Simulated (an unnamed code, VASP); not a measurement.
## Pb: VASP beside the unnamed code

The input INCAR:

```
SYSTEM = Pb
PREC = Accurate ; ENCUT = 520
EDIFF = 1E-8 ; ISMEAR = -1
SIGMA = 0.05 ; LREAL = .FALSE.
LASPH = .TRUE. ; NELM = 100
ALGO = Normal ; ISIF = 2
LWAVE = .FALSE. ; LCHARG = .FALSE.
GGA = CA ; LEFG = .TRUE.
NBANDS = 21
```

The input KPOINTS:

```
Automatic mesh
0
G
  8 8 8
  0 0 0
```

The input POSCAR:

```
Pb
1.0
    0.0000000000      3.3702200544      3.4390000555
    3.3702200544      0.0000000000      3.4390000555
    3.3702200544      3.3702200544      0.0000000000
Pb
2
Direct
    0.0000000000      0.0000000000      0.0000000000
    0.2500000000      0.2500000000      0.2500000000
```

Input for the unnamed code:

```yaml
crystal:
  lattice:
    - [0.0, 3.3702200544, 3.4390000555]
    - [3.3702200544, 0.0, 3.4390000555]
    - [3.3702200544, 3.3702200544, 0.0]
  atoms:
    - { symbol: Pb, position: [0.0, 0.0, 0.0] }
    - { symbol: Pb, position: [0.25, 0.25, 0.25] }
kpoints:
  mp_grid: { grid: [8, 8, 8] }
scf:
  occupations: { method: fermi_dirac, width: 0.05 }
hamiltonian:
  xc: lda
  pseudopotentials: { kind: all_electron, datasets: crystal }
output:
  forces: true
  stress: true
  eigenvalues: true
  efg: { contact_densities: true }
```

Change from the starting cell: equal xx and yy strain of -2 %, crystal datasets.

Alike in both runs: task electric field gradients; functional LDA; k mesh 8 × 8 × 8; occupations fermi-dirac, width 0.05 eV; no spin polarisation.

|  | VASP | unnamed code |
| --- | --- | --- |
| version | VASP 6.6.1 | unnamed code |
| potentials or method | VASP PAW LDA potentials, release 64 (Pb_d), cutoff 520 eV | all-electron PAW with datasets made for the crystal, scalar-relativistic |

|  | VASP | unnamed code | unnamed code less VASP |
| --- | --- | --- | --- |
| pressure (GPa) | 0.6 | 0.6 | -0.04 |
| traceless stress, the component that is largest in VASP (GPa) | -0.14 | -0.14 | 0.000 |
| size of Vzz on the site where it differs most (V/Å²) | 17.8 | 18.3 | +0.54 |

LDA's correlation is that of Perdew and Zunger in VASP and of Perdew and Wang (1992) in the unnamed code. The unnamed code ran all-electron here, and VASP with PAW potentials.

Spin-orbit coupling is off throughout.

Time and hardware:

- unnamed code: 6.1 s of wall time on 1 thread of an Intel Xeon Platinum 8488C (Sapphire Rapids), started by `dft run input.yaml --threads 1 --pin off --max-ram 3072MiB --backend cpu --events-out ev --progress --plain --runs-dir out`.

Each run was timed once on a host shared with other jobs, which can slow it. A time includes anything else that the run computed. The unnamed code was a development build. These times show the scale of the cost.
